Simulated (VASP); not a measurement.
# Te2MoCl in VASP: single point with PBE+D3(BJ)

Aim: the single point of Te2MoCl with PBE+D3(BJ).

Program: VASP 6.6.1. These are calculated values, not measurements. Logs are shortened: lines on timing, memory, paths and dates and some standing lists are left out, and cuts for length are marked.

## Step 1: The cell of the first run

The cell holds a slab with vacuum, 4 atoms: a = 3.444 Å, b = 3.444 Å, c = 19.255 Å, α = 90.00°, β = 90.00°, γ = 120.00°.

## Step 2: Single point, PBE+D3(BJ), collinear spin

INCAR reads:

```
ALGO = Normal
DIPOL = 0.5 0.5 0.361
EDIFF = 1E-6
ENCUT = 400
GGA = PE
GGA_COMPAT = False
IDIPOL = 3
ISIF = 2
ISMEAR = -4
ISPIN = 2
IVDW = 12
LASPH = True
LCHARG = True
LDIPOL = True
LELF = True
LMAXMIX = 4
LORBIT = 11
LREAL = False
LVACPOTAV = True
LVHAR = True
LWAVE = False
MAGMOM = 0 0 0 1
NBANDS = 28
NELM = 200
NELMDL = -8
PREC = Accurate
SIGMA = 0.1
```

KPOINTS reads:

```
k-points
0
Gamma
  9 9 1
```

POSCAR reads:

```
Te2MoCl
1.0
    3.4444289661      0.0000000000      0.0000000000
   -1.7222144831      2.9829629862      0.0000000000
    0.0000000000      0.0000000000     19.2553066816
Mo Te Cl
1 2 1
Direct
    0.0000000000      0.0000000000      0.3052484927
    0.3333333333      0.6666666667      0.4027620442
    0.6666666667      0.3333333333      0.2077349411
    0.3333333333      0.8333333333      0.5274411070
```

Potentials or basis: VASP PAW PBE potentials, release 64 (Mo_sv, Te, Cl).

The run is started by

```bash
> cat potpaw_PBE.64/Mo_sv/POTCAR potpaw_PBE.64/Te/POTCAR potpaw_PBE.64/Cl/POTCAR > POTCAR
> mpirun -np 1 vasp_std > vasp.out
```

OUTCAR:

```text
EDIFF = 1E-6
   ENCUT = 400
   GGA = PE
   ISIF = 2
   ISMEAR = -4
   ISPIN = 2
   IVDW = 12
   LASPH = True
   LORBIT = 11
   LREAL = False
   NELM = 200
   NELMDL = -8
   PREC = Accurate
 IVDW          = 12

 ion  position               nearest neighbor table
   1  0.000  0.000  0.305-   2 2.74   2 2.74   2 2.74   3 2.74   3 2.74   3 2.74
   2  0.333  0.667  0.403-   4 2.47   1 2.74   1 2.74   1 2.74
   3  0.667  0.333  0.208-   1 2.74   1 2.74   1 2.74
   4  0.333  0.833  0.527-   2 2.47

  LATTYP: Found a hexagonal cell.
 ALAT       =     3.4444289661
 C/A-ratio  =     5.5902754480

  Lattice vectors:

 A1 = (   3.4444289661,   0.0000000000,   0.0000000000)
 A2 = (  -1.7222144831,   2.9829629862,   0.0000000000)
 A3 = (   0.0000000000,   0.0000000000,  19.2553066816)

Analysis of symmetry for initial positions (statically):
=====================================================================
 Subroutine PRICEL returns:
 Original cell was already a primitive cell.

 Routine SETGRP: Setting up the symmetry group for a
 hexagonal supercell.

 Subroutine GETGRP returns: Found  1 space group operations
 (whereof  1 operations were pure point group operations)
 out of a pool of 24 trial point group operations.

The static configuration has the point symmetry C_1 .

Analysis of symmetry for dynamics (positions and initial velocities):
=====================================================================
 Subroutine PRICEL returns:
 Original cell was already a primitive cell.

 Routine SETGRP: Setting up the symmetry group for a
 hexagonal supercell.

 Subroutine GETGRP returns: Found  1 space group operations
 (whereof  1 operations were pure point group operations)
 out of a pool of 24 trial point group operations.

The dynamic configuration has the point symmetry C_1 .

Analysis of structural, dynamic, and magnetic symmetry:
=====================================================================
 Subroutine PRICEL returns:
 Original cell was already a primitive cell.

 Routine SETGRP: Setting up the symmetry group for a
 hexagonal supercell.

 Subroutine GETGRP returns: Found  1 space group operations
 (whereof  1 operations were pure point group operations)
 out of a pool of 24 trial point group operations.

The overall configuration has the point symmetry C_1 .

 Subroutine INISYM returns: Found  1 space group operations
 (whereof  1 operations are pure point group operations),
[... 132 lines left out ...]
   LRPA    =     F    only Hartree local field effects (RPA)
 spin polarized calculation
 Fermi weights with tetrahedron method witout Bloechl corrections
  energy-cutoff  :      400.00
  volume of cell :      197.84
 maximum number of plane-waves:      3629
   NGX = 11   NGY = 11   NGZ = 63

 dipolmoment           0.000000      0.000000     -0.018258 electrons x Angstroem

 number of electron      32.9999998 magnetization       0.4500611

 dipolmoment           0.000000      0.000000      0.124248 electrons x Angstroem

 Free energy of the ion-electron system (eV)
  ---------------------------------------------------
  ext. energy  EPLUGINS =         0.00000000
  ---------------------------------------------------
  free energy    TOTEN  =       -18.88278947 eV

  energy without entropy =      -18.88278947  energy(sigma->0) =      -18.88278947

 E-fermi :   0.8164     XC(G=0):  -5.3674

 val. band max:        0.8210639777   @ k =   0.4444  -0.0000   0.0000
 cond. band min:       0.7712173160   @ k =  -0.3333   0.3333   0.0000
 fundamental gap:     -0.0498466617
 Fermi energy:         0.8163652519

 spin component 1

 k-point     1 :       0.0000    0.0000    0.0000
  band No.  band energies     occupation
      1     -60.5179      1.00000
      2     -34.7395      1.00000
      3     -34.5551      1.00000
      4     -34.5242      1.00000
      5     -14.5849      1.00000
      6     -12.5858      1.00000
[... 733 lines left out ...]
     27       8.8144      0.00000
     28       9.1915      0.00000

 [... further k-points ...]

 spin component 2

 k-point     1 :       0.0000    0.0000    0.0000
  band No.  band energies     occupation
      1     -60.3807      1.00000
      2     -34.6231      1.00000
      3     -34.3865      1.00000
      4     -34.3568      1.00000
      5     -14.4995      1.00000
      6     -12.5480      1.00000
[... 733 lines left out ...]
     27       8.7566      0.00000
     28       9.1878      0.00000

 [... further k-points ...]

------------------------ aborting loop because EDIFF is reached ----------------------------------------

 Edisp (eV)   -1.54205

 E8    (eV) :    -0.7187

  FORCE on cell =-STRESS in cart. coord.  units (eV):
  Direction    XX          YY          ZZ          XY          YZ          ZX
  --------------------------------------------------------------------------------------
  -------------------------------------------------------------------------------------
  Total       1.26858     2.26682    -0.67204     0.25151     0.84316    -0.21086
  in kB      10.27334    18.35740    -5.44241     2.03677     6.82815    -1.70762
  external pressure =        7.73 kB  Pullay stress =        0.00 kB

 VOLUME and BASIS-vectors are now :
 -----------------------------------------------------------------------------
  energy-cutoff  :      400.00
  volume of cell :      197.84
      direct lattice vectors                 reciprocal lattice vectors
     3.444428966  0.000000000  0.000000000     0.290323885  0.167618573  0.000000000
    -1.722214483  2.982962986  0.000000000     0.000000000  0.335237147  0.000000000
     0.000000000  0.000000000 19.255306682     0.000000000  0.000000000  0.051933735

 POSITION                                       TOTAL-FORCE (eV/Angst)
 -----------------------------------------------------------------------------------
      0.00000      0.00000      5.87765         0.080622     -0.235207      0.119064
     -0.00000      1.98864      7.75531         0.032247     -0.140459     -0.216102
      1.72221      0.99432      4.00000        -0.034451      0.081234      0.090987
     -0.28704      2.48580     10.15604        -0.078418      0.294433      0.006051
 -----------------------------------------------------------------------------------
    total drift:                               -0.000060     -0.000021      0.000768

  FREE ENERGIE OF THE ION-ELECTRON SYSTEM (eV)
  ---------------------------------------------------
  free  energy   TOTEN  =       -20.4248370000 eV

  energy  without entropy=      -20.4248370000  energy(sigma->0) =      -20.42483700

 vacuum level on the upper side and lower side of the slab         7.146         4.958

 total charge

# of ion       s       p       d       tot
------------------------------------------
    1        2.251   6.138   3.994  12.383
    2        1.411   1.846   0.112   3.370
    3        1.388   1.954   0.065   3.408
    4        1.622   3.425   0.000   5.047
--------------------------------------------------
tot          6.673  13.363   4.171  24.208

 magnetization (x)

# of ion       s       p       d       tot
------------------------------------------
    1        0.005   0.005   0.202   0.211
    2        0.016   0.036   0.003   0.055
    3        0.000   0.005   0.001   0.007
    4        0.002   0.066   0.000   0.068
--------------------------------------------------
tot          0.024   0.112   0.205   0.341
```

OSZICAR:

```text
N       E                     dE             d eps       ncg     rms          rms(c)
DAV:   1     0.159869677411E+03    0.15987E+03   -0.14248E+04  5848   0.780E+02
DAV:   2    -0.713381637601E+01   -0.16700E+03   -0.15906E+03  5900   0.189E+02
DAV:   3    -0.195357201961E+02   -0.12402E+02   -0.12109E+02  5816   0.450E+01
[... 22 lines left out ...]
DAV:  26    -0.188823998240E+02   -0.22688E-03   -0.13136E-05  5336   0.135E-02    0.192E-02
DAV:  27    -0.188826100121E+02   -0.21019E-03   -0.13176E-05  5220   0.127E-02    0.228E-02
DAV:  28    -0.188827787486E+02   -0.16874E-03   -0.15133E-05  5216   0.128E-02    0.345E-02
DAV:  29    -0.188827831889E+02   -0.44403E-05   -0.28831E-07  4304   0.241E-03    0.345E-02
DAV:  30    -0.188827897672E+02   -0.65783E-05   -0.40851E-08  4288   0.100E-03    0.352E-02
DAV:  31    -0.188827894660E+02    0.30128E-06   -0.17348E-08  3884   0.686E-04
   1 F= -.20424837E+02 E0= -.20424837E+02  d E =0.000000E+00  mag=     0.4499
```

stdout:

```text
POSCAR found type information on POSCAR MoTeCl
 POSCAR found :  3 types and       4 ions
 scaLAPACK will be used
 LDA part: xc-table for (Slater+PW92), standard interpolation
 POSCAR, INCAR and KPOINTS ok, starting setup
 FFT: planning ... GRIDC
[... 27 lines left out ...]
|           W    W  A    A  R    R  N    N  II  N    N   GGGG   !!!           |
|                                                                             |
|     Tetrahedron method does not include variations of the Fermi             |
|     occupations, so forces and stress will be inaccurate. We suggest        |
|     using a different smearing scheme ISMEAR = 1 or 2 for metals in         |
|     relaxations.                                                            |
|                                                                             |
 -----------------------------------------------------------------------------
```

Run time: 10 min. Hardware: 1 thread of Intel Xeon 8259CL, shared host; peak memory 0.47 GiB.

Results:

```yaml
Free_energy: -20.4248 eV
Largest_force: 0.305 eV/Å
Net_moment: 0.45 μB per cell
Site_moments: Mo +0.21; Te +0.06, +0.01; Cl +0.07 μB
Valence_electrons_inside_the_program's_atomic_spheres: Mo 12.38; Te 3.37, 3.41; Cl 5.05
Dispersion_energy_per_atom: -0.386 eV
```

Forces in eV/Å, atoms in the order of the input:
```
Mo   0.081 -0.235  0.119
Te   0.032 -0.140 -0.216
Te  -0.034  0.081  0.091
Cl  -0.078  0.294  0.006
```

Caveat: a moment this small can come from the mesh or the smearing; spin-orbit coupling is left out, which moves the levels of the heavy elements; tetrahedron occupations give inexact forces and stress in metals.
